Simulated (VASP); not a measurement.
# Zr (C2/m) in VASP: single point with PBEsol

Aim: the single point of Zr with PBEsol.

All numbers are computed with VASP 6.6.1; they aren't measurements. Logs are shortened: lines on timing, memory, paths and dates and some standing lists are left out, and cuts for length are marked.

**1. The cell of the first run**

Symmetry: C2/m, No. 12, monoclinic system. Conventional cell: a = 3.733 Å, b = 5.106 Å, c = 3.026 Å, α = 90.00°, β = 126.93°, γ = 90.00°. Zr (site symmetry 2/m) has 14 Zr at 3.03 to 3.73 Å within 4.0 Å.

**2. Single point, PBEsol (strained)**

Contents of INCAR:

```
ALGO     = Fast           # electronic algorithm
EDIFF    = 1E-6           # SCF threshold, eV
ENCUT    = 520            # plane-wave cutoff, eV
GGA      = PS             # functional
ISIF     = 2              # what is computed and relaxed
ISMEAR   = 0              # smearing method
LASPH    = T              # aspherical terms in the spheres
LCHARG   = T              # write CHGCAR
LELF     = T              # ELF
LREAL    = F              # projectors in reciprocal space
LVHAR    = T            
LWAVE    = F              # write WAVECAR
NBANDS   = 12             # bands
NELM     = 80             # most SCF steps
PREC     = Accurate       # precision mode
SIGMA    = 0.1            # smearing width, eV
```

Contents of KPOINTS:

```
k-points
0
Gamma
  14 14 16
```

Contents of POSCAR:

```
Zr
1.0
   -1.7926059000      1.8179459000      1.8665987000
    1.8179459000     -1.7926059000      1.8665987000
    1.6980515000      1.6980515000     -1.8412587000
Zr
1
Direct
    0.0000000000      0.0000000000      0.0000000000
```

Potentials or basis: VASP PAW PBE potentials, release 64 (Zr_sv).

On the command line:

```bash
> cat potpaw_PBE.64/Zr_sv/POTCAR > POTCAR
> mpirun -np 1 vasp_std > vasp.out
```

OUTCAR:

```text
EDIFF = 1E-6
   ENCUT = 520
   GGA = PS
   ISIF = 2
   ISMEAR = 0
   LASPH = T
   LREAL = F
   NELM = 80
   PREC = Accurate

 ion  position               nearest neighbor table
   1  0.000  0.000  0.000-

  LATTYP: Found a base centered monoclinic cell.
 ALAT       =     3.7333693976
 B/A-ratio  =     1.3676898210
 C/A-ratio  =     0.8105418434
 COS(beta)  =    -0.6008234419

  Lattice vectors:

 A1 = (  -1.7926059000,   1.8179459000,   1.8665987000)
 A2 = (   1.8179459000,  -1.7926059000,   1.8665987000)
 A3 = (   1.6980515000,   1.6980515000,  -1.8412587000)

Analysis of symmetry for initial positions (statically):
=====================================================================
 Subroutine PRICEL returns:
 Original cell was already a primitive cell.

 Routine SETGRP: Setting up the symmetry group for a
 base centered monoclinic supercell.

 Subroutine GETGRP returns: Found  4 space group operations
 (whereof  4 operations were pure point group operations)
 out of a pool of  4 trial point group operations.

The static configuration has the point symmetry C_2h.

Analysis of symmetry for dynamics (positions and initial velocities):
=====================================================================
 Subroutine PRICEL returns:
 Original cell was already a primitive cell.

 Routine SETGRP: Setting up the symmetry group for a
 base centered monoclinic supercell.

 Subroutine GETGRP returns: Found  4 space group operations
 (whereof  4 operations were pure point group operations)
 out of a pool of  4 trial point group operations.

The dynamic configuration has the point symmetry C_2h.

 Subroutine INISYM returns: Found  4 space group operations
 (whereof  4 operations are pure point group operations),
 and found     1 'primitive' translations

----------------------------------------------------------------------------------------

                                     Primitive cell

  volume of cell :      23.0563

  direct lattice vectors                    reciprocal lattice vectors
    -1.792605900  1.817945900  1.866598700     0.005684794  0.282650769  0.265909747
     1.817945900 -1.792605900  1.866598700     0.282650769  0.005684794  0.265909747
     1.698051500  1.698051500 -1.841258700     0.292303731  0.292303731 -0.003968168

  length of vectors
     3.162681444  3.162681444  3.026052114     0.388113086  0.388113086  0.413398946

  position of ions in fractional coordinates (direct lattice)
     0.000000000  0.000000000  0.000000000

  ion indices of the primitive-cell ions
   primitive index   ion index
                 1           1

----------------------------------------------------------------------------------------

 KPOINTS: k-points

Automatic generation of k-mesh.
 Grid dimensions read from file:
 generate k-points for:   14   14   16

 Generating k-lattice:

  Cartesian coordinates                     Fractional coordinates (reciprocal lattice)
     0.000406057  0.020189341  0.018993553     0.071428571 -0.000000000  0.000000000
     0.020189341  0.000406057  0.018993553    -0.000000000  0.071428571  0.000000000
     0.018268983  0.018268983 -0.000248010     0.000000000  0.000000000  0.062500000

  Length of vectors
     0.027722363  0.027722363  0.025837434

  Shift w.r.t. Gamma in fractional coordinates (k-lattice)
     0.000000000  0.000000000  0.000000000

 Subroutine IBZKPT returns following result:
 ===========================================

 Found    849 irreducible k-points:

 Following reciprocal coordinates:
            Coordinates               Weight
  0.000000  0.000000  0.000000      1.000000
  0.071429 -0.000000  0.000000      4.000000
  0.142857 -0.000000  0.000000      4.000000
  0.214286 -0.000000  0.000000      4.000000
  0.285714  0.000000 -0.000000      4.000000
  0.357143 -0.000000  0.000000      4.000000
[... 16 lines left out ...]
  0.214286  0.142857  0.000000      4.000000
  0.285714  0.142857  0.000000      4.000000
 [... further k-points ...]
   k-points           NKPTS =    849   k-points in BZ     NKDIM =    849   number of bands    NBANDS=     12
   number of dos      NEDOS =    301   number of ions     NIONS =      1
   total plane-waves  NPLWV =  13824
   dimension x,y,z NGX =    24 NGY =   24 NGZ =   24
   dimension x,y,z NGXF=    48 NGYF=   48 NGZF=   48
   ions per type =               1
   NGX,Y,Z   is equivalent  to a cutoff of  12.62, 12.62, 13.19 a.u.
   NGXF,Y,Z  is equivalent  to a cutoff of  25.23, 25.23, 26.37 a.u.
 SYSTEM =  unknown system
   PREC   = accura    normal or accurate (medium, high low for compatibility)
   ISTART =      0    job   : 0-new  1-cont  2-samecut
   ICHARG =      2    charge: 1-file 2-atom 10-const
   ISPIN  =      1    spin polarized calculation?
   LNONCOLLINEAR =      F non collinear calculations
   LSORBIT =      F    spin-orbit coupling
   LASPH  =      T    aspherical Exc in radial PAW
   ENCUT  =  520.0 eV  38.22 Ry    6.18 a.u.   5.88  5.88  5.63*2*pi/ulx,y,z
   NELM   =     80;   NELMIN=  2; NELMDL= -5     # of ELM steps
   EDIFF  = 0.1E-05   stopping-criterion for ELM
   LREAL  =      F    real-space projection
   EDIFFG = 0.1E-04   stopping-criterion for IOM
   NSW    =      0    number of steps for IOM
   IBRION =     -1    ionic relax: 0-MD 1-quasi-New 2-CG
   NFREE  =      0    steps in history (QN), initial steepest desc. (CG)
   ISIF   =      2    stress and relaxation
   ISYM   =      2    0-nonsym 1-usesym 2-fastsym
   POTIM  = 0.5000    time-step for ionic-motion
   TEBEG  =    0.0;   TEEND  =   0.0 temperature during run
   PSTRESS=    0.0 pullay stress
   NELECT =      12.0000    total number of electrons
   NUPDOWN=      -1.0000    fix difference up-down
   EMIN   =  10.00;   EMAX   =-10.00  energy-range for DOS
   EFERMI =   0.00;   METHOD = LEGACY
   ISMEAR =     0;   SIGMA  =   0.10  broadening in eV -4-tet -1-fermi 0-gaus
   EFERMI_NEDOS =   21; number of points for ismear=-14 and -15
   IALGO  =     68    algorithm
   IMIX   =      4    mixing-type and parameters
     AMIX     =   0.40;   BMIX     =  1.00
     AMIX_MAG =   1.60;   BMIX_MAG =  1.00
  volume/ion in A,a.u.               =      23.06       155.59
  Fermi-wavevector in a.u.,A,eV,Ry     =   1.316857  2.488498 23.594020  1.734112
  Thomas-Fermi vector in A             =   2.446939
   LORBIT       =      0    0 simple, 1 ext, 2 COOP (PROOUT), +10 PAW based schemes
   GGA     = PS    functional components
   LHFCALC =     F    Hartree Fock is set to
   AEXX    =    0.0000 exact exchange contribution
   IVDW    =     0    specifies the selected vdW correction
   LEPSILON=     F    determine dielectric tensor
   LRPA    =     F    only Hartree local field effects (RPA)
 non-spin polarized calculation
 RMM-DIIS sequential band-by-band and
 Gauss-broadening in eV      SIGMA  =   0.10
  energy-cutoff  :      520.00
  volume of cell :       23.06
 maximum number of plane-waves:       636
   NGX = 11   NGY = 11   NGZ = 11

 number of electron      12.0000000 magnetization

 Free energy of the ion-electron system (eV)
  ---------------------------------------------------
  ext. energy  EPLUGINS =         0.00000000
  ---------------------------------------------------
  free energy    TOTEN  =        -8.99678303 eV

  energy without entropy =       -8.98731115  energy(sigma->0) =       -8.99204709

 E-fermi :   8.6906     XC(G=0): -11.2403

 val. band max:        8.6902231143   @ k =   0.2857   0.2857   0.4375
 cond. band min:       8.6906475467   @ k =  -0.4286   0.0714   0.2500
 fundamental gap:      0.0004244324
 Fermi energy:         8.6905517544

 k-point     1 :       0.0000    0.0000    0.0000
  band No.  band energies     occupation
      1     -39.6904      2.00000
      2     -17.2483      2.00000
      3     -17.2150      2.00000
      4     -17.1514      2.00000
      5       3.2908      2.00000
      6       9.2771      0.00000
      7       9.9863      0.00000
      8      10.1504      0.00000
      9      11.9328      0.00000
     10      12.7607      0.00000
     11      20.5421      0.00000
     12      21.0711      0.00000

 k-point     2 :       0.0714   -0.0000    0.0000
  band No.  band energies     occupation
      1     -39.6831      2.00000
      2     -17.2801      2.00000
      3     -17.2444      2.00000
      4     -17.1569      2.00000
      5       3.4610      2.00000
      6       9.2696      0.00000
      7       9.9132      0.00000
      8      10.2384      0.00000
      9      11.8387      0.00000
     10      12.6985      0.00000
     11      20.8885      0.00000
     12      21.3145      0.00000

 k-point     3 :       0.1429   -0.0000    0.0000
  band No.  band energies     occupation
      1     -39.6626      2.00000
      2     -17.4187      2.00000
      3     -17.2820      2.00000
      4     -17.1654      2.00000
      5       3.9410      2.00000
      6       9.1814      0.00000
      7       9.6030      0.00000
      8      10.6471      0.00000
      9      11.6924      0.00000
     10      12.6038      0.00000
     11      21.3985      0.00000
     12      22.1207      0.00000
[... 286 lines left out ...]
 k-point    23 :       0.2143    0.1429    0.0000
  band No.  band energies     occupation
      1     -39.5857      2.00000
      2     -17.8928      2.00000
      3     -17.4362      2.00000
      4     -17.1893      2.00000
      5       5.7474      2.00000
      6       8.4005      1.99996
      7       8.7906      0.15694
      8      11.8416      0.00000
      9      12.5868      0.00000
     10      13.0866      0.00000
     11      20.4502      0.00000
     12      22.1338      0.00000

 k-point    24 :       0.2857    0.1429    0.0000
  band No.  band energies     occupation
      1     -39.5588      2.00000
      2     -18.0365      2.00000
      3     -17.5068      2.00000
      4     -17.1987      2.00000
      5       6.2425      2.00000
      6       8.2510      2.00000
      7       8.7830      0.19104
      8      12.0678      0.00000
      9      12.6806      0.00000
     10      14.2682      0.00000
     11      19.4885      0.00000
     12      21.1131      0.00000

 [... further k-points ...]
[... 5 lines left out ...]
  --------------------------------------------------------------------------------------
  -------------------------------------------------------------------------------------
  Total       -0.6920119     -0.6920119     -0.6132203      0.1746004     -0.0583722     -0.0583722
  in kB      -48.0876987    -48.0876987    -42.6124886     12.1329261     -4.0562673     -4.0562669
  external PRESSURE =     -46.2626287 kB  Pullay stress =       0.0000000 kB

 VOLUME and BASIS-vectors are now :
 -----------------------------------------------------------------------------
  energy-cutoff  :      520.00
  volume of cell :       23.06
      direct lattice vectors                 reciprocal lattice vectors
    -1.792605900  1.817945900  1.866598700     0.005684794  0.282650769  0.265909747
     1.817945900 -1.792605900  1.866598700     0.282650769  0.005684794  0.265909747
     1.698051500  1.698051500 -1.841258700     0.292303731  0.292303731 -0.003968168

 POSITION                                       TOTAL-FORCE (eV/Angst)
 -----------------------------------------------------------------------------------
      0.00000      0.00000      0.00000         0.000000      0.000000      0.000000
 -----------------------------------------------------------------------------------
    total drift:                                0.000000      0.000000      0.000000

  FREE ENERGIE OF THE ION-ELECTRON SYSTEM (eV)
  ---------------------------------------------------
  free  energy   TOTEN  =        -8.9967830257 eV

  energy  without entropy=       -8.9873111543  energy(sigma->0) =       -8.99204709
```

Wall time 2.3 min (1 thread of Intel Xeon 6975P-C, shared host); peak memory 0.33 GiB.

Results:

```yaml
Free_energy: -8.9968 eV
Pressure: -4.6 GPa
Band_gap_on_the_k_mesh: zero (band 6 reaches 9.55 eV, above the bottom of band 7 at 8.09 eV)
```

Levels at points of the mesh, in eV from the Fermi level:
```csv
k point,band 3,band 4,band 5,band 6,band 7,band 8,band 9,band 10
"(0.00, 0.00, 0.00)",-25.91,-25.84,-5.40,0.59,1.30,1.46,3.24,4.07
"(0.50, 0.00, 0.00)",-26.19,-25.87,-2.82,-0.52,1.45,3.29,4.45,6.24
"(0.50, 0.50, 0.00)",-26.18,-25.91,-2.84,-1.17,1.55,4.40,4.84,6.25
"(0.00, 0.00, 0.50)",-26.32,-25.97,-2.83,-1.01,2.25,3.90,4.25,6.72
"(0.50, 0.00, 0.50)",-26.21,-25.90,-2.80,-0.44,1.63,3.12,4.28,6.33
"(0.50, 0.50, 0.50)",-26.61,-26.46,-2.66,-2.48,5.37,5.54,6.23,6.63
```

Caveat: the cell differs from its parent crystal (strained); the PAW data sets were made with another functional, which shifts forces and pressure a little.
